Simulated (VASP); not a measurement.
# La2O3 (P-3m1) in VASP: notebook

Aim: see how the results for La2O3 move with the level of theory and the settings. Levels: r2SCAN, PBE. Tasks: single point.

All numbers are computed with VASP 6.6.1; they aren't measurements. Logs are shortened: lines on timing, memory, paths and dates and some standing lists are left out, and cuts for length are marked.

### 1 The cell of the first run

It takes space group P-3m1 (No. 164, trigonal). The conventional cell has a = 3.974 Å, b = 3.974 Å, c = 6.187 Å, α = 90.00°, β = 90.00°, γ = 120.00°. Within 3.2 Å of La (site symmetry 3m) lie 7 O at 2.39 to 2.75 Å. O (site symmetry -3m) has 6 La at 2.75 Å and 6 O at 3.17 Å within 3.6 Å. O (site symmetry 3m) has 4 La at 2.39 to 2.47 Å and 6 O at 2.92 to 3.17 Å within 3.2 Å.

### 2 Single point, r2SCAN (16.92 Å³/atom)

File POSCAR:

```
La2O3
1.0
    3.9740568833      0.0000000000      0.0000000000
   -1.9870284416      3.4416342170      0.0000000000
    0.0000000000      0.0000000000      6.1868862536
La O
2 3
Direct
    0.3333333333      0.6666666667      0.2461581718
    0.6666666667      0.3333333333      0.7538418282
    0.0000000000      0.0000000000      0.0000000000
    0.3333333333      0.6666666667      0.6461107821
    0.6666666667      0.3333333333      0.3538892179
```

File INCAR.step1:

```
PREC     = Accurate       # precision mode
ENCUT    = 520            # plane-wave cutoff, eV
ISMEAR   = 0              # smearing method
SIGMA    = 0.01           # smearing width, eV
LREAL    = F              # projectors in reciprocal space
LASPH    = T              # aspherical terms in the spheres
NELM     = 60             # most SCF steps
NBANDS   = 28             # bands
GGA      = PE             # functional
ALGO     = Normal         # electronic algorithm
EDIFF    = 1E-4           # SCF threshold, eV
LWAVE    = T              # write WAVECAR
LCHARG   = F              # write CHGCAR
```

File INCAR.step2:

```
PREC     = Accurate       # precision mode
ENCUT    = 520            # plane-wave cutoff, eV
EDIFF    = 1E-7           # SCF threshold, eV
ISMEAR   = 0              # smearing method
SIGMA    = 0.01           # smearing width, eV
LREAL    = F              # projectors in reciprocal space
LASPH    = T              # aspherical terms in the spheres
NELM     = 60             # most SCF steps
ALGO     = Normal         # electronic algorithm
ISIF     = 2              # what is computed and relaxed
LWAVE    = F              # write WAVECAR
LCHARG   = T              # write CHGCAR
METAGGA  = R2SCAN         # meta-GGA
LMIXTAU  = T            
LELF     = T              # ELF
LVHAR    = T            
NBANDS   = 28             # bands
ISTART   = 1
```

File KPOINTS:

```
Automatic mesh
0
Gamma
  6 6 4
```

Potentials or basis: VASP PAW PBE potentials, release 64 (La, O).

Launch:

```console
$ cat potpaw_PBE.64/La/POTCAR potpaw_PBE.64/O/POTCAR > POTCAR
$ cp INCAR.step1 INCAR
$ mpirun -np 1 vasp_std > vasp.out
$ cp INCAR.step2 INCAR
$ mpirun -np 1 vasp_std > vasp.out
```

OUTCAR:

```text
PREC = Accurate
   ENCUT = 520
   EDIFF = 1E-7
   ISMEAR = 0
   LREAL = F
   LASPH = T
   NELM = 60
   ISIF = 2
   METAGGA = R2SCAN
   ISTART = 1

 ion  position               nearest neighbor table
   1  0.333  0.667  0.246-   5 2.39   5 2.39   5 2.39   4 2.47   3 2.75   3 2.75   3 2.75
   2  0.667  0.333  0.754-   4 2.39   4 2.39   4 2.39   5 2.47   3 2.75   3 2.75   3 2.75
   3  0.000  0.000  0.000-   1 2.75   2 2.75   1 2.75   2 2.75   2 2.75   1 2.75
   4  0.333  0.667  0.646-   2 2.39   2 2.39   2 2.39   1 2.47
   5  0.667  0.333  0.354-   1 2.39   1 2.39   1 2.39   2 2.47

  LATTYP: Found a hexagonal cell.
 ALAT       =     3.9740568833
 C/A-ratio  =     1.5568187460

  Lattice vectors:

 A1 = (   3.9740568833,   0.0000000000,   0.0000000000)
 A2 = (  -1.9870284416,   3.4416342170,   0.0000000000)
 A3 = (   0.0000000000,   0.0000000000,   6.1868862536)

Analysis of symmetry for initial positions (statically):
=====================================================================
 Subroutine PRICEL returns:
 Original cell was already a primitive cell.

 Routine SETGRP: Setting up the symmetry group for a
 hexagonal supercell.

 Subroutine GETGRP returns: Found 12 space group operations
 (whereof 12 operations were pure point group operations)
 out of a pool of 24 trial point group operations.

The static configuration has the point symmetry D_3d.

Analysis of symmetry for dynamics (positions and initial velocities):
=====================================================================
 Subroutine PRICEL returns:
 Original cell was already a primitive cell.

 Routine SETGRP: Setting up the symmetry group for a
 hexagonal supercell.

 Subroutine GETGRP returns: Found 12 space group operations
 (whereof 12 operations were pure point group operations)
 out of a pool of 24 trial point group operations.

The dynamic configuration has the point symmetry D_3d.

 Subroutine INISYM returns: Found 12 space group operations
 (whereof 12 operations are pure point group operations),
 and found     1 'primitive' translations

----------------------------------------------------------------------------------------

                                     Primitive cell

  volume of cell :      84.6196

  direct lattice vectors                    reciprocal lattice vectors
     3.974056883  0.000000000  0.000000000     0.251632030  0.145279820  0.000000000
    -1.987028442  3.441634217  0.000000000     0.000000000  0.290559640  0.000000000
     0.000000000  0.000000000  6.186886254     0.000000000  0.000000000  0.161632194

  length of vectors
     3.974056883  3.974056883  6.186886254     0.290559640  0.290559640  0.161632194

  position of ions in fractional coordinates (direct lattice)
     0.333333333  0.666666667  0.246158172
     0.666666667  0.333333333  0.753841828
     0.000000000  0.000000000  0.000000000
     0.333333333  0.666666667  0.646110782
     0.666666667  0.333333333  0.353889218

  ion indices of the primitive-cell ions
   primitive index   ion index
                 1           1
                 2           2
                 3           3
                 4           4
                 5           5

----------------------------------------------------------------------------------------

 KPOINTS: Automatic mesh

Automatic generation of k-mesh.
 Grid dimensions read from file:
 generate k-points for:    6    6    4

 Generating k-lattice:

  Cartesian coordinates                     Fractional coordinates (reciprocal lattice)
     0.041938672  0.024213303  0.000000000     0.166666667  0.000000000  0.000000000
     0.000000000  0.048426607  0.000000000     0.000000000  0.166666667  0.000000000
     0.000000000  0.000000000  0.040408049     0.000000000  0.000000000  0.250000000

  Length of vectors
     0.048426607  0.048426607  0.040408049

  Shift w.r.t. Gamma in fractional coordinates (k-lattice)
     0.000000000  0.000000000  0.000000000

 Subroutine IBZKPT returns following result:
 ===========================================

 Found     24 irreducible k-points:

 Following reciprocal coordinates:
            Coordinates               Weight
  0.000000  0.000000  0.000000      1.000000
  0.166667 -0.000000  0.000000      6.000000
  0.333333 -0.000000  0.000000      6.000000
  0.500000 -0.000000  0.000000      3.000000
  0.166667  0.166667  0.000000      6.000000
  0.333333  0.166667  0.000000     12.000000
[... 16 lines left out ...]
  0.333333  0.166667  0.500000     12.000000
  0.333333  0.333333  0.500000      2.000000
   k-points           NKPTS =     24   k-points in BZ     NKDIM =     24   number of bands    NBANDS=     28
   number of dos      NEDOS =    301   number of ions     NIONS =      5
   total plane-waves  NPLWV =  43200
   dimension x,y,z NGX =    30 NGY =   30 NGZ =   48
   dimension x,y,z NGXF=    60 NGYF=   60 NGZF=   96
   ions per type =               2   3
   NGX,Y,Z   is equivalent  to a cutoff of  12.55, 12.55, 12.90 a.u.
   NGXF,Y,Z  is equivalent  to a cutoff of  25.10, 25.10, 25.80 a.u.
 SYSTEM =  unknown system
   PREC   = accura    normal or accurate (medium, high low for compatibility)
   ISTART =      1    job   : 0-new  1-cont  2-samecut
   ICHARG =      0    charge: 1-file 2-atom 10-const
   ISPIN  =      1    spin polarized calculation?
   LNONCOLLINEAR =      F non collinear calculations
   LSORBIT =      F    spin-orbit coupling
   LASPH  =      T    aspherical Exc in radial PAW
   ENCUT  =  520.0 eV  38.22 Ry    6.18 a.u.   7.39  7.39 11.50*2*pi/ulx,y,z
   NELM   =     60;   NELMIN=  2; NELMDL=  0     # of ELM steps
   EDIFF  = 0.1E-06   stopping-criterion for ELM
   LREAL  =      F    real-space projection
   EDIFFG = 0.1E-05   stopping-criterion for IOM
   NSW    =      0    number of steps for IOM
   IBRION =     -1    ionic relax: 0-MD 1-quasi-New 2-CG
   NFREE  =      0    steps in history (QN), initial steepest desc. (CG)
   ISIF   =      2    stress and relaxation
   ISYM   =      2    0-nonsym 1-usesym 2-fastsym
   POTIM  = 0.5000    time-step for ionic-motion
   TEBEG  =    0.0;   TEEND  =   0.0 temperature during run
   PSTRESS=    0.0 pullay stress
   NELECT =      40.0000    total number of electrons
   NUPDOWN=      -1.0000    fix difference up-down
   EMIN   =  10.00;   EMAX   =-10.00  energy-range for DOS
   EFERMI =   0.00;   METHOD = LEGACY
   ISMEAR =     0;   SIGMA  =   0.01  broadening in eV -4-tet -1-fermi 0-gaus
   EFERMI_NEDOS =   21; number of points for ismear=-14 and -15
   IALGO  =     38    algorithm
   IMIX   =      4    mixing-type and parameters
     AMIX     =   0.40;   BMIX     =  1.00
     AMIX_MAG =   1.60;   BMIX_MAG =  1.00
  volume/ion in A,a.u.               =      16.92       114.21
  Fermi-wavevector in a.u.,A,eV,Ry     =   1.275277  2.409924 22.127582  1.626331
  Thomas-Fermi vector in A             =   2.407998
   LORBIT       =      0    0 simple, 1 ext, 2 COOP (PROOUT), +10 PAW based schemes
   METAGGA = R2SCAN    functional components
   LHFCALC =     F    Hartree Fock is set to
   AEXX    =    0.0000 exact exchange contribution
   IVDW    =     0    specifies the selected vdW correction
   LEPSILON=     F    determine dielectric tensor
   LRPA    =     F    only Hartree local field effects (RPA)
 non-spin polarized calculation
 Gauss-broadening in eV      SIGMA  =   0.01
  energy-cutoff  :      520.00
  volume of cell :       84.62
 maximum number of plane-waves:      2304
 NGX is ok and might be reduce to    30

 number of electron      39.9999993 magnetization

 Free energy of the ion-electron system (eV)
  ---------------------------------------------------
  ext. energy  EPLUGINS =         0.00000000
  ---------------------------------------------------
  free energy    TOTEN  =       -96.02332789 eV

  energy without entropy =      -96.02332789  energy(sigma->0) =      -96.02332789

 E-fermi :   5.4699     XC(G=0): -10.9220

 val. band max:        5.3891677395   @ k =   0.5000  -0.0000   0.5000
 cond. band min:       9.6137449846   @ k =   0.3333   0.3333   0.0000
 fundamental gap:      4.2245772451
 Fermi energy:         5.4699206608

 k-point     1 :       0.0000    0.0000    0.0000
  band No.  band energies     occupation
      1     -25.4532      2.00000
      2     -25.2361      2.00000
      3     -12.2871      2.00000
      4     -11.2015      2.00000
      5     -10.7309      2.00000
      6      -8.4603      2.00000
[... 20 lines left out ...]
     27      11.2527      0.00000
     28      11.4369      0.00000

 k-point     2 :       0.1667   -0.0000    0.0000
  band No.  band energies     occupation
      1     -25.4113      2.00000
      2     -25.2193      2.00000
      3     -12.3160      2.00000
      4     -11.5950      2.00000
      5     -10.9603      2.00000
      6      -8.5526      2.00000
[... 20 lines left out ...]
     27      11.3383      0.00000
     28      11.4328      0.00000

 k-point     3 :       0.3333   -0.0000    0.0000
  band No.  band energies     occupation
      1     -25.3182      2.00000
      2     -25.1927      2.00000
      3     -12.5101      2.00000
      4     -12.2500      2.00000
      5     -10.9832      2.00000
      6      -8.7147      2.00000
[... 20 lines left out ...]
     27      11.3080      0.00000
     28      11.3209      0.00000

 k-point     4 :       0.5000   -0.0000    0.0000
  band No.  band energies     occupation
      1     -25.2598      2.00000
      2     -25.1902      2.00000
      3     -12.6131      2.00000
      4     -12.5728      2.00000
      5     -10.8290      2.00000
      6      -9.0285      2.00000
[... 20 lines left out ...]
     27      11.2172      0.00000
     28      11.2984      0.00000

 k-point     5 :       0.1667    0.1667    0.0000
  band No.  band energies     occupation
      1     -25.3433      2.00000
      2     -25.1978      2.00000
      3     -12.4461      2.00000
      4     -12.0584      2.00000
      5     -11.0881      2.00000
      6      -8.7709      2.00000
[... 20 lines left out ...]
     27      11.3346      0.00000
     28      11.3563      0.00000

 k-point     6 :       0.3333    0.1667    0.0000
  band No.  band energies     occupation
      1     -25.2609      2.00000
      2     -25.1892      2.00000
      3     -12.6107      2.00000
      4     -12.4831      2.00000
      5     -11.0320      2.00000
      6      -8.9584      2.00000
[... 463 lines left out ...]
      5     -10.7080      2.00000
      6      -8.6102      2.00000
[... 20 lines left out ...]
     27      11.2265      0.00000
     28      11.2444      0.00000

 k-point    22 :       0.1667    0.1667    0.5000
  band No.  band energies     occupation
      1     -25.2805      2.00000
      2     -25.2617      2.00000
      3     -12.5070      2.00000
      4     -12.1474      2.00000
      5     -10.8429      2.00000
      6      -8.6444      2.00000
[... 20 lines left out ...]
     27      11.2527      0.00000
     28      11.3565      0.00000

 k-point    23 :       0.3333    0.1667    0.5000
  band No.  band energies     occupation
      1     -25.2302      2.00000
      2     -25.2194      2.00000
      3     -12.7147      2.00000
      4     -12.5203      2.00000
      5     -10.9117      2.00000
      6      -8.8066      2.00000
[... 20 lines left out ...]
     27      11.2583      0.00000
     28      11.2920      0.00000

 k-point    24 :       0.3333    0.3333    0.5000
  band No.  band energies     occupation
      1     -25.2092      2.00000
      2     -25.2092      2.00000
      3     -12.6671      2.00000
      4     -12.6671      2.00000
      5     -11.1170      2.00000
      6      -8.9853      2.00000
[... 20 lines left out ...]
     27      11.2480      0.00000
     28      11.2741      0.00000

------------------------ aborting loop because EDIFF is reached ----------------------------------------

  FORCE on cell =-STRESS in cart. coord.  units (eV):
  Direction    XX          YY          ZZ          XY          YZ          ZX
  --------------------------------------------------------------------------------------
  -------------------------------------------------------------------------------------
  Total       -2.4221867     -2.4221867     -1.8651993     -0.0000000      0.0000000      0.0000000
  in kB      -45.8613961    -45.8613961    -35.3154628     -0.0000000      0.0000000      0.0000000
  external PRESSURE =     -42.3460850 kB  Pullay stress =       0.0000000 kB

 VOLUME and BASIS-vectors are now :
 -----------------------------------------------------------------------------
  energy-cutoff  :      520.00
  volume of cell :       84.62
      direct lattice vectors                 reciprocal lattice vectors
     3.974056883  0.000000000  0.000000000     0.251632030  0.145279820  0.000000000
    -1.987028442  3.441634217  0.000000000     0.000000000  0.290559640  0.000000000
     0.000000000  0.000000000  6.186886254     0.000000000  0.000000000  0.161632194

 POSITION                                       TOTAL-FORCE (eV/Angst)
 -----------------------------------------------------------------------------------
     -0.00000      2.29442      1.52295         0.000000     -0.000000      0.239931
      1.98703      1.14721      4.66393        -0.000000      0.000000     -0.239931
      0.00000      0.00000      0.00000        -0.000000      0.000000      0.000000
     -0.00000      2.29442      3.99741         0.000000      0.000000      0.040585
      1.98703      1.14721      2.18947        -0.000000      0.000000     -0.040585
 -----------------------------------------------------------------------------------
    total drift:                                0.000000      0.000000     -0.000000

  FREE ENERGIE OF THE ION-ELECTRON SYSTEM (eV)
  ---------------------------------------------------
  free  energy   TOTEN  =       -96.0233278914 eV

  energy  without entropy=      -96.0233278914  energy(sigma->0) =      -96.02332789
```

Run time: 4.7 min. Hardware: 1 thread of Intel Xeon Platinum 8488C (Sapphire Rapids), shared host; peak memory 0.24 GiB.

What came out:

```
Free energy            : -96.0233 eV
Pressure               : -4.2 GPa
Largest force          : 0.240 eV/Å
Band gap on the k mesh : 4.22 eV (least direct gap 4.37 eV)
```

Forces on the atoms (eV/Å):
```
La   0.000  0.000  0.240
La   0.000  0.000 -0.240
O    0.000  0.000  0.000
O    0.000  0.000  0.041
O    0.000  0.000 -0.041
```

Caveat: the cell stands under tension; the PAW data sets were made with another functional, which shifts forces and pressure a little; spin-orbit coupling is left out, which moves the levels of the heavy elements. A k mesh can miss the band edges.

(Continued in part 2 of 2.)
